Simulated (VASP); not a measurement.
Wanted: the native input for a VASP 6.6.1 run.

```yaml
Task: relaxation of cell and atoms
Functional: PBE
Potentials_or_basis: VASP PAW PBE potentials, release 64 (B, Pd)
Cutoff: 500 eV
k_mesh: 16 × 16 × 16
Occupations: gaussian, width 0.1 eV
Spin: no spin polarisation
Dipole_correction: no
Further_INCAR_settings: ALGO = Normal; EDIFF = 1e-07; IBRION = 2; EDIFFG = -0.01; NSW = 100; ISIF = 3
```

The structure of B2Pd lies in POSCAR:

```
B2Pd
1.0
    0.0000000000      2.5220934547      2.5220934547
    2.5220934547      0.0000000000      2.5220934547
    2.5220934547      2.5220934547      0.0000000000
B Pd
2 1
Direct
    0.2500000000      0.2500000000      0.2500000000
    0.7500000000      0.7500000000      0.7500000000
    0.0000000000      0.0000000000      0.0000000000
```

These files were run (other wordings do the same):

INCAR

```
ALGO = Normal
EDIFF = 1E-7
EDIFFG = -0.01
ENCUT = 500
GGA = PE
GGA_COMPAT = False
IBRION = 2
ISIF = 3
ISMEAR = 0
LASPH = True
LCHARG = False
LREAL = False
LWAVE = False
NELM = 120
NELMIN = 4
NSW = 100
PREC = Accurate
SIGMA = 0.1
```

KPOINTS

```
k-points
0
Gamma
  16 16 16
```

Potentials or basis: VASP PAW PBE potentials, release 64 (B, Pd).

The run is started by

```sh
$ cat potpaw_PBE.64/B/POTCAR potpaw_PBE.64/Pd/POTCAR > POTCAR
$ mpirun -np 1 vasp_std > vasp.out
```

It gave:

```yaml
Relaxed_volume: 10.70 Å³/atom
Relaxed_cell: a = 3.568 Å, b = 3.568 Å, c = 3.568 Å, α = 60.00°, β = 60.00°, γ = 60.00°
Space_group_after_relaxing_to_0.1_Å: Fm-3m (No. 225)
Energy_gained_by_relaxing: 0.0 meV/atom
Ionic_steps: 3
Pressure_after_relaxing: 0.0 GPa
Band_gap_on_the_k_mesh: zero (bands 8 and 9 overlap by 6.73 eV)
```

It took 110 s on 1 thread of Intel Xeon 8481C, with other jobs on the host, peak memory 0.21 GiB.
